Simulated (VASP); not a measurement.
SrTe:

```
Sr Te
1.0
     0.00000    3.35276    3.35276
     3.35276    0.00000    3.35276
     3.35276    3.35276    0.00000
Sr Te
1 1
Cartesian
  0.0000 0.0000 0.0000
  3.3528 3.3528 3.3528
```

Base run:

* Program: VASP 6.6.1
* Functional: PBE
* Potentials or basis: VASP PAW PBE potentials, release 64 (Sr_sv, Te)
* Cutoff: 500 eV
* k mesh: 4 × 4 × 4
* Occupations: gaussian, width 0.01 eV
* Spin: no spin polarisation

Its results: band gap on the k mesh 1.74 eV (least direct gap 2.47 eV); pressure 0.4 GPa.

After a change of settings the same cell gave: band gap on the k mesh 2.49 eV (least direct gap 3.30 eV); pressure -0.2 GPa. Which change was it?
A. occupations from gaussian, width 0.01 eV to methfessel-paxton, width 0.001 eV
B. functional from PBE to HSE06; cutoff from 500 eV to 400 eV
C. k mesh from 4 × 4 × 4 to 2 × 2 × 2
D. functional from PBE to PBE-based global hybrid with 40 % exact exchange; cutoff from 500 eV to 400 eV

B.

Caveats: spin-orbit coupling is left out, which moves the levels of the heavy elements; the PAW data sets were made with another functional, which shifts forces and pressure a little (at least some runs).

Run times: 9 timed runs behind this (inputs of 2 atoms) took 8.2 s to 4.1 min of wall time each (median 9.9 s), on one MPI rank of Intel Xeon Platinum 8488C (Sapphire Rapids). Of these: PBE single point (6 runs), 8.2 to 83 s each; HSE06 single point, 3.5 min. This isn't a like-for-like benchmark. The hosts were shared, so the times are rough.
